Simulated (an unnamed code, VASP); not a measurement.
**Sc3Al: VASP beside the unnamed code**

```
CELL_PARAMETERS angstrom
4.43936 0.00000 0.00000
0.00000 4.43936 0.00000
0.00000 0.00000 4.43936
ATOMIC_POSITIONS crystal
Sc 0.49416 0.99899 0.47625
Sc 0.98823 0.47770 0.50863
Sc 0.49679 0.48309 0.99309
Al 0.00115 0.00574 0.99062
```

Alike in both runs: task single point; functional PBEsol; k mesh 4 × 4 × 4; occupations fermi-dirac, width 0.1 eV; no spin polarisation.

|  | VASP | unnamed code |
| --- | --- | --- |
| version | VASP 6.6.1 | unnamed code |
| potentials or method | VASP PAW PBE potentials, release 64 (Sc_sv, Al), cutoff 520 eV | plane waves, PAW |
| valence electrons in the cell | 36 | 36 |

```csv
,VASP,unnamed code,unnamed code less VASP
pressure (GPa),-2.3,-2.4,-0.06
"traceless stress, the component that is largest in VASP (GPa)",-0.31,-0.31,+0.002
rms of the force components (eV/Å),0.282,0.281,-0.0015
```

VASP's potentials were made for PBE, not for PBEsol. Atom by atom the forces differ by 0.002 eV/Å (rms over components). The unnamed code's warnings: stress scf threshold loose.
